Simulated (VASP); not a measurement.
# RaF2 (Fm-3m) in VASP: a series of runs, part 2 of 2

VASP 6.6.1. Earlier steps stand in the parts before.

## (4) Single point, PBE

This run uses another cell than the first one, of 22.29 Å³/atom.

INCAR reads:

```
SYSTEM = RaF2
PREC = Accurate
ENCUT = 600
EDIFF = 1E-6
ISMEAR = 0
SIGMA = 0.1
LREAL = .False.
LASPH = .True.
NELM = 120
ALGO = Normal
ISIF = 2
LWAVE = .False.
LCHARG = .False.
GGA = PE
NBANDS = 19
GGA_COMPAT = .False.
```

KPOINTS reads:

```
Automatic mesh
0
Gamma
  6 6 6
  0 0 0
```

POSCAR reads:

```
RaF2
1.0
    0.0000000000      3.2213461571      3.2213461571
    3.2213461571      0.0000000000      3.2213461571
    3.2213461571      3.2213461571      0.0000000000
Ra F
1 2
Direct
    0.0000000000      0.0000000000      0.0000000000
    0.2500000000      0.2500000000      0.2500000000
    0.7500000000      0.7500000000      0.7500000000
```

Potentials or basis: VASP PAW PBE potentials, release 64 (Ra_sv, F).

Run with:

```
> cat potpaw_PBE.64/Ra_sv/POTCAR potpaw_PBE.64/F/POTCAR > POTCAR
> mpirun -np 1 vasp_std > vasp.out
```

OUTCAR:

```text
SYSTEM = RaF2
   PREC = Accurate
   ENCUT = 600
   EDIFF = 1E-6
   ISMEAR = 0
   LREAL = .False.
   LASPH = .True.
   NELM = 120
   ISIF = 2
   GGA = PE

 ion  position               nearest neighbor table
   1  0.000  0.000  0.000-   3 2.79   3 2.79   3 2.79   2 2.79   2 2.79   2 2.79   3 2.79   2 2.79

   2  0.250  0.250  0.250-   1 2.79   1 2.79   1 2.79   1 2.79
   3  0.750  0.750  0.750-   1 2.79   1 2.79   1 2.79   1 2.79

  LATTYP: Found a face centered cubic cell.
 ALAT       =     6.4426923142

  Lattice vectors:

 A1 = (   0.0000000000,   3.2213461571,   3.2213461571)
 A2 = (   3.2213461571,   0.0000000000,   3.2213461571)
 A3 = (   3.2213461571,   3.2213461571,   0.0000000000)

Analysis of symmetry for initial positions (statically):
=====================================================================
 Subroutine PRICEL returns:
 Original cell was already a primitive cell.

 Routine SETGRP: Setting up the symmetry group for a
 face centered cubic supercell.

 Subroutine GETGRP returns: Found 48 space group operations
 (whereof 48 operations were pure point group operations)
 out of a pool of 48 trial point group operations.

The static configuration has the point symmetry O_h .

Analysis of symmetry for dynamics (positions and initial velocities):
=====================================================================
 Subroutine PRICEL returns:
 Original cell was already a primitive cell.

 Routine SETGRP: Setting up the symmetry group for a
 face centered cubic supercell.

 Subroutine GETGRP returns: Found 48 space group operations
 (whereof 48 operations were pure point group operations)
 out of a pool of 48 trial point group operations.

The dynamic configuration has the point symmetry O_h .

 Subroutine INISYM returns: Found 48 space group operations
 (whereof 48 operations are pure point group operations),
 and found     1 'primitive' translations

[... 103 lines left out ...]
   EFERMI_NEDOS =   21; number of points for ismear=-14 and -15
   IALGO  =     38    algorithm
   IMIX   =      4    mixing-type and parameters
     AMIX     =   0.40;   BMIX     =  1.00
     AMIX_MAG =   1.60;   BMIX_MAG =  1.00
  volume/ion in A,a.u.               =      22.29       150.39
  Fermi-wavevector in a.u.,A,eV,Ry     =   1.163495  2.198687 18.418487  1.353721
  Thomas-Fermi vector in A             =   2.300044
   LORBIT       =      0    0 simple, 1 ext, 2 COOP (PROOUT), +10 PAW based schemes
   GGA     = PE    functional components
   LHFCALC =     F    Hartree Fock is set to
   AEXX    =    0.0000 exact exchange contribution
   IVDW    =     0    specifies the selected vdW correction
   LEPSILON=     F    determine dielectric tensor
   LRPA    =     F    only Hartree local field effects (RPA)
 non-spin polarized calculation
 Gauss-broadening in eV      SIGMA  =   0.10
  energy-cutoff  :      600.00
  volume of cell :       66.86
 maximum number of plane-waves:      2252
   NGX = 19   NGY = 19   NGZ = 19

 number of electron      23.9999986 magnetization

 Free energy of the ion-electron system (eV)
  ---------------------------------------------------
  ext. energy  EPLUGINS =         0.00000000
  ---------------------------------------------------
  free energy    TOTEN  =       -16.34096720 eV

  energy without entropy =      -16.34096720  energy(sigma->0) =      -16.34096720

 E-fermi :  -0.6578     XC(G=0):  -8.5998

 val. band max:       -1.1908970305   @ k =   0.5000   0.3333   0.1667
 cond. band min:       4.7673601809   @ k =   0.0000   0.0000   0.0000
 fundamental gap:      5.9582572114
 Fermi energy:        -0.6578093199

 k-point     1 :       0.0000    0.0000    0.0000
  band No.  band energies     occupation
      1     -26.0905      2.00000
      2     -20.1710      2.00000
      3     -20.0974      2.00000
      4      -7.6530      2.00000
      5      -7.6530      2.00000
      6      -7.6530      2.00000
[... 329 lines left out ...]
      6      -7.7161      2.00000
[... 11 lines left out ...]
     18      11.5495      0.00000
     19      11.7131      0.00000

------------------------ aborting loop because EDIFF is reached ----------------------------------------

  FORCE on cell =-STRESS in cart. coord.  units (eV):
  Direction    XX          YY          ZZ          XY          YZ          ZX
  --------------------------------------------------------------------------------------
  -------------------------------------------------------------------------------------
  Total       -0.0808068     -0.0808068     -0.0808068      0.0000000      0.0000000     -0.0000000
  in kB       -1.9364946     -1.9364946     -1.9364946      0.0000000      0.0000000     -0.0000000
  external PRESSURE =      -1.9364946 kB  Pullay stress =       0.0000000 kB

 VOLUME and BASIS-vectors are now :
 -----------------------------------------------------------------------------
  energy-cutoff  :      600.00
  volume of cell :       66.86
      direct lattice vectors                 reciprocal lattice vectors
     0.000000000  3.221346157  3.221346157    -0.155214614  0.155214614  0.155214614
     3.221346157  0.000000000  3.221346157     0.155214614 -0.155214614  0.155214614
     3.221346157  3.221346157  0.000000000     0.155214614  0.155214614 -0.155214614

 POSITION                                       TOTAL-FORCE (eV/Angst)
 -----------------------------------------------------------------------------------
      0.00000      0.00000      0.00000        -0.000000     -0.000000     -0.000000
      1.61067      1.61067      1.61067        -0.000000     -0.000000     -0.000000
      4.83202      4.83202      4.83202         0.000000      0.000000      0.000000
 -----------------------------------------------------------------------------------
    total drift:                                0.000000      0.000000      0.000000

  FREE ENERGIE OF THE ION-ELECTRON SYSTEM (eV)
  ---------------------------------------------------
  free  energy   TOTEN  =       -16.3409672048 eV

  energy  without entropy=      -16.3409672048  energy(sigma->0) =      -16.34096720
```

It took 81 s on 1 thread of Intel Xeon 8259CL, shared host; peak memory 0.22 GiB.

Results:

```yaml
Free_energy: -16.3410 eV
Pressure: -0.2 GPa
Band_gap_on_the_k_mesh: 5.96 eV (least direct gap 6.07 eV)
```

Caveat: spin-orbit coupling is left out, which moves the levels of the heavy elements. A k mesh can miss the band edges.

## (5) Single point, PBE

This run uses another cell than the first one, of 22.29 Å³/atom.

INCAR reads:

```
  PREC = Accurate
  ENCUT = 600
  EDIFF = 1E-6
  ISMEAR = 0
  SIGMA = 0.02
  LREAL = F
  LASPH = T
  NELM = 120
  ALGO = Normal
  ISIF = 2
  LWAVE = F
  LCHARG = F
  GGA = PE
  NBANDS = 19
  GGA_COMPAT = F
```

KPOINTS reads:

```
regular mesh
0
Gamma
  6 6 6
```

POSCAR is that of step 4.

Run with:

```
> cat potpaw_PBE.64/Ra_sv/POTCAR potpaw_PBE.64/F/POTCAR > POTCAR
> mpirun -np 1 vasp_std > vasp.out
```

Run time: 76 s. Hardware: 1 thread of Intel Xeon 8259CL, shared host; peak memory 0.22 GiB.

Results (log left out):

| Quantity | Value |
| --- | --- |
| Free energy | -16.3410 eV |
| Pressure | -0.2 GPa |
| Band gap on the k mesh | 5.96 eV (least direct gap 6.07 eV) |

Levels at points of the mesh, in eV from the valence-band top:
| k point | band 10 | band 11 | band 12 | band 13 | band 14 | band 15 |
| --- | --- | --- | --- | --- | --- | --- |
| (0.00, 0.00, 0.00) | -0.11 | -0.11 | -0.11 | 5.96 | 9.70 | 9.70 |
| (0.50, 0.00, 0.00) | -0.25 | -0.10 | -0.10 | 8.82 | 9.21 | 9.49 |
| (0.50, 0.50, 0.00) | -0.23 | -0.14 | -0.14 | 7.24 | 9.23 | 11.44 |

Caveat: spin-orbit coupling is left out, which moves the levels of the heavy elements.

## (6) Single point, PBE

This run uses another cell than the first one, of 22.29 Å³/atom.

INCAR reads:

```
SYSTEM = RaF2
PREC = Accurate
ENCUT = 600
EDIFF = 1E-6
ISMEAR = 0
SIGMA = 0.02
LREAL = .False.
LASPH = .True.
NELM = 120
ALGO = Normal
ISIF = 2
LWAVE = .False.
LCHARG = .True.
GGA = PE
LELF = .True.
LVHAR = .True.
NBANDS = 19
GGA_COMPAT = .False.
```

KPOINTS reads:

```
Automatic mesh
0
Gamma
  6 6 6
  0 0 0
```

POSCAR is that of step 5.

Potentials or basis: VASP PAW PBE potentials, release 64 (Ra_sv, F).

Run with:

```
> cat potpaw_PBE.64/Ra_sv/POTCAR potpaw_PBE.64/F/POTCAR > POTCAR
> mpirun -np 1 vasp_std > vasp.out
```

OUTCAR:

```text
SYSTEM = RaF2
   PREC = Accurate
   ENCUT = 600
   EDIFF = 1E-6
   ISMEAR = 0
   LREAL = .False.
   LASPH = .True.
   NELM = 120
   ISIF = 2
   GGA = PE

 ion  position               nearest neighbor table
   1  0.000  0.000  0.000-   3 2.79   3 2.79   3 2.79   2 2.79   2 2.79   2 2.79   3 2.79   2 2.79

   2  0.250  0.250  0.250-   1 2.79   1 2.79   1 2.79   1 2.79
   3  0.750  0.750  0.750-   1 2.79   1 2.79   1 2.79   1 2.79

  LATTYP: Found a face centered cubic cell.
 ALAT       =     6.4426923142

[... 533 lines left out ...]

  FORCE on cell =-STRESS in cart. coord.  units (eV):
  Direction    XX          YY          ZZ          XY          YZ          ZX
  --------------------------------------------------------------------------------------
  -------------------------------------------------------------------------------------
  Total       -0.0808068     -0.0808068     -0.0808068      0.0000000      0.0000000      0.0000000
  in kB       -1.9364944     -1.9364944     -1.9364944      0.0000000      0.0000000      0.0000000
  external PRESSURE =      -1.9364944 kB  Pullay stress =       0.0000000 kB

 VOLUME and BASIS-vectors are now :
 -----------------------------------------------------------------------------
  energy-cutoff  :      600.00
  volume of cell :       66.86
      direct lattice vectors                 reciprocal lattice vectors
     0.000000000  3.221346157  3.221346157    -0.155214614  0.155214614  0.155214614
     3.221346157  0.000000000  3.221346157     0.155214614 -0.155214614  0.155214614
     3.221346157  3.221346157  0.000000000     0.155214614  0.155214614 -0.155214614

 POSITION                                       TOTAL-FORCE (eV/Angst)
 -----------------------------------------------------------------------------------
      0.00000      0.00000      0.00000         0.000000     -0.000000     -0.000000
      1.61067      1.61067      1.61067         0.000000      0.000000      0.000000
      4.83202      4.83202      4.83202        -0.000000     -0.000000     -0.000000
 -----------------------------------------------------------------------------------
    total drift:                                0.000000      0.000000      0.000000

  FREE ENERGIE OF THE ION-ELECTRON SYSTEM (eV)
  ---------------------------------------------------
  free  energy   TOTEN  =       -16.3409672048 eV

  energy  without entropy=      -16.3409672048  energy(sigma->0) =      -16.34096720
```

stdout:

```text
POSCAR found type information on POSCAR RaF
 POSCAR found :  2 types and       3 ions
 scaLAPACK will be used
 LDA part: xc-table for (Slater+PW92), standard interpolation
 POSCAR, INCAR and KPOINTS ok, starting setup
 FFT: planning ... GRIDC
 FFT: planning ... GRID_SOFT
 FFT: planning ... GRID
 WAVECAR not read
 entering main loop
```

Run time: 85 s. Hardware: 1 thread of Intel Xeon 8259CL, shared host; peak memory 0.23 GiB.

What came out:

```yaml
Free_energy: -16.3410 eV
Pressure: -0.2 GPa
Band_gap_on_the_k_mesh: 5.96 eV (least direct gap 6.07 eV)
```

Levels at points of the mesh, in eV from the valence-band top:
```csv
k point,band 9,band 10,band 11,band 12,band 13,band 14,band 15,band 16
"(0.00, 0.00, 0.00)",-1.31,-0.11,-0.11,-0.11,5.96,9.70,9.70,11.67
"(0.50, 0.00, 0.00)",-0.70,-0.25,-0.10,-0.10,8.82,9.21,9.49,9.49
"(0.50, 0.50, 0.00)",-0.36,-0.23,-0.14,-0.14,7.24,9.23,11.44,12.57
```

Caveat: spin-orbit coupling is left out, which moves the levels of the heavy elements. A k mesh can miss the band edges.

## (7) Summary

```tsv
cell	smearing	gap on the mesh (eV)	pressure (GPa)
a = 4.577 Å, angles 60.0°, 3 atoms	gaussian 0.1 eV	5.91	-0.8
a = 4.570 Å, angles 60.0°, 3 atoms	gaussian 0.1 eV	5.92	-0.6
a = 4.556 Å, angles 60.0°, 3 atoms	gaussian 0.1 eV	5.96	-0.2
a = 4.556 Å, angles 60.0°, 3 atoms	gaussian 0.02 eV	5.96	-0.2
```

Alike in all rows: task single point; level PBE; potentials or basis VASP PAW PBE potentials, release 64 (Ra_sv, F); no spin polarisation; k mesh 6 × 6 × 6; cutoff (eV) 600.

Caveats: spin-orbit coupling is left out, which moves the levels of the heavy elements.

Total energies depend on the potentials used, so only differences within one code and one set of settings carry meaning.
